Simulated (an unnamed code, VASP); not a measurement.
**One calculation of SrO, two programs**

```xyz
2
Lattice="0.0000 2.6342 2.6342 2.6342 0.0000 2.6342 2.6342 2.6342 0.0000" Properties=species:S:1:pos:R:3 pbc="T T T"
Sr    0.0000    0.0000    0.0000
O     2.6342    2.6342    2.6342
```

Alike in both runs: task single point; functional HSE06; k mesh 4 × 4 × 4; occupations fermi-dirac, width 0.05 eV; no spin polarisation.

|  | VASP | unnamed code |
| --- | --- | --- |
| version | VASP 6.6.1 | unnamed-code development build |
| potentials or method | VASP PAW PBE potentials, release 64 (Sr_sv, O), cutoff 520 eV | plane waves, PAW datasets (generated soft set 1) |
| valence electrons in the cell | 16 | 16 |

```tsv
	VASP	unnamed code	unnamed code less VASP
gap on the k mesh at the Fermi level (eV)	4.75	4.79	+0.045
```

The unnamed code's warnings: stress exchange threshold loose, stress scf threshold loose.

The k mesh is coarse, so the values compare programs but aren't converged.

Command: `mpirun -np 1 vasp_std > vasp.out`.
